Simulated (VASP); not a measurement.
A run of VASP 6.6.1 is set up as follows.

File INCAR:

```
PREC     = Accurate       # precision mode
ENCUT    = 520            # plane-wave cutoff, eV
EDIFF    = 1E-6           # SCF threshold, eV
ISMEAR   = 0              # smearing method
SIGMA    = 0.1            # smearing width, eV
LREAL    = F              # projectors in reciprocal space
LASPH    = T              # aspherical terms in the spheres
NELM     = 120            # most SCF steps
ALGO     = Normal         # electronic algorithm
ISIF     = 2              # what is computed and relaxed
LWAVE    = F              # write WAVECAR
LCHARG   = F              # write CHGCAR
LDIPOL   = T            
IDIPOL   = 3            
DIPOL    = 0.5 0.5 0.351
GGA      = PE             # functional
NBANDS   = 16             # bands
GGA_COMPAT= F            
NELMDL   = -8
```

File KPOINTS:

```
regular mesh
0
Gamma
  9 7 1
```

Contents of POSCAR:

```
Al4C
1.0
    2.8567582919      0.0000000000      0.0000000000
    0.0000000000      4.0400663209      0.0000000000
    0.0000000000      0.0000000000     19.7432786534
Al C
4 1
Direct
    0.5000000000      0.5000000000      0.2026005949
    0.0000000000      0.0000000000      0.2749482111
    0.5000000000      0.5000000000      0.3495466412
    0.0000000000      0.0000000000      0.4175232897
    0.0000000000      0.2000000000      0.5079430700
```

Potentials or basis: VASP PAW PBE potentials, release 64 (Al, C).

The run is started by

```sh
$ cat potpaw_PBE.64/Al/POTCAR potpaw_PBE.64/C/POTCAR > POTCAR
$ mpirun -np 1 vasp_std > vasp.out
```

Q: Predict the largest force.

A: 0.524 eV/Å.

Q: What does it give for the band gap on the k mesh?

A: Zero (bands 8 and 9 overlap by 0.85 eV).

Forces on the atoms (eV/Å):
```
Al   0.000  0.087  0.343
Al   0.000 -0.027 -0.217
Al   0.000  0.110 -0.043
Al   0.000 -0.515 -0.096
C    0.000  0.344  0.012
```

Timing: the PBE single point behind this (5 atoms in its input) took 3.7 min of wall time on one MPI rank of Intel Xeon 8259CL. The host was shared with other jobs, which can slow a run.
